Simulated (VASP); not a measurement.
Write the native input for VASP 6.6.1 that does the following.

```yaml
Task: single point
Functional: PBE
Dispersion: D3(BJ)
Potentials_or_basis: VASP PAW PBE potentials, release 64 (Mg, O)
Cutoff: 520 eV
k_mesh: 9 × 9 × 1
Occupations: gaussian, width 0.05 eV
Spin: no spin polarisation
Dipole_correction: yes
Further_INCAR_settings: ALGO = Normal; EDIFF = 1e-06; NBANDS = 16; NELMDL = -8
```

The structure of MgO lies in POSCAR:

```
MgO
1.0
    3.2945170974      0.0000000000      0.0000000000
   -1.6472585487      2.8531354995      0.0000000000
    0.0000000000      0.0000000000     17.5000000000
Mg O
2 2
Direct
    0.3333333333      0.6666666667      0.2571428571
    0.5000000000      1.0000000000      0.5085714286
    0.6666666667      0.3333333333      0.2571428571
    0.8333333333      0.6666666667      0.5085714286
```

These files were run (other wordings do the same):

INCAR

```
  PREC = Accurate
  ENCUT = 520
  EDIFF = 1E-6
  ISMEAR = 0
  SIGMA = 0.05
  LREAL = F
  LASPH = T
  NELM = 120
  ALGO = Normal
  ISIF = 2
  LWAVE = F
  LCHARG = T
  LDIPOL = T
  IDIPOL = 3
  DIPOL = 0.5 0.5 0.383
  GGA = PE
  IVDW = 12
  LELF = T
  LVHAR = T
  LVACPOTAV = T
  NBANDS = 16
  GGA_COMPAT = F
  NELMDL = -8
```

KPOINTS

```
regular mesh
0
Gamma
  9 9 1
```

Potentials or basis: VASP PAW PBE potentials, release 64 (Mg, O).

Launch:

```bash
$ cat potpaw_PBE.64/Mg/POTCAR potpaw_PBE.64/O/POTCAR > POTCAR
$ mpirun -np 1 vasp_std > vasp.out
```

Results of the run:

```yaml
Largest_force: 0.068 eV/Å
Band_gap_on_the_k_mesh: 2.98 eV, indirect (least direct gap 3.34 eV)
Dispersion_energy_per_atom: -0.101 eV
```

Run time: 110 s on 1 thread of AMD EPYC 7R43 64-Core Processor (Zen 3), on a shared host, peak memory 0.3 GiB.
